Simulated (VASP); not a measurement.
The system is Al3BSb2.

```
Al B Sb
1.0
     4.02342    0.00000    0.00000
    -2.01171    3.48438    0.00000
     0.00000    0.00000    8.66346
Al B Sb
3 1 2
Direct
  0.00000 0.00000 0.50000
  0.66667 0.33333 0.00000
  0.66667 0.33333 0.50000
  0.00000 0.00000 0.00000
  0.33333 0.66667 0.24229
  0.33333 0.66667 0.75771
```

The cell was built from a structure type or drawn by symmetry, and may not be a known phase.

```yaml
Program: VASP 6.6.1
Task: relaxation of cell and atoms
Functional: PBE
Potentials_or_basis: VASP PAW PBE potentials, release 64 (Al, B, Sb)
Cutoff: 500 eV
k_mesh: 5 × 5 × 2
Occupations: gaussian, width 0.2 eV
Spin: no spin polarisation
```

At the start: pressure 1.7 GPa; volume 20.24 Å³/atom.

**Question.** Where does the relaxation end?

**Answer.** Over 8 steps the energy falls by 48.1 meV/atom and the volume is 20.10 Å³/atom (-0.7 %); space group P-6m2 (No. 187, to 0.1 Å) before and after.

Step by step:
```csv
step,energy change (eV),largest force (eV/Å),pressure (GPa),volume (Å³)
1,0.0000,0.1449,1.67,121.45
2,-0.2179,0.1460,-1.49,125.04
3,-0.2289,0.1504,-2.18,125.94
4,-0.2823,0.1479,-0.28,121.35
5,-0.2846,0.1408,0.25,120.26
6,-0.2846,0.1400,0.30,120.15
7,-0.2875,0.1051,0.11,120.36
8,-0.2884,0.0670,-0.09,120.61
```

Final structure:
```
Al B Sb
1.0
     4.18221    0.00000    0.00000
    -2.09111    3.62190    0.00000
     0.00000    0.00000    7.96223
Al B Sb
3 1 2
Direct
  0.00000 0.00000 0.50000
  0.66667 0.33333 0.00000
  0.66667 0.33333 0.50000
  0.00000 0.00000 0.00000
  0.33333 0.66667 0.24703
  0.33333 0.66667 0.75297
```

Caveat: the k points lie up to 0.39 Å⁻¹ apart in the final cell, too coarse for converged energies and pressures of a metal; the relaxation stopped at a loose force limit of 0.08 eV/Å, so its end isn't a converged minimum.

Time and hardware: the PBE cell relaxation behind this (6 atoms in its input) took 65 s on one MPI rank of AMD EPYC 9R45 (Zen 5). Command: `mpirun -np 1 vasp_std > vasp.out`. The host was shared with other jobs.
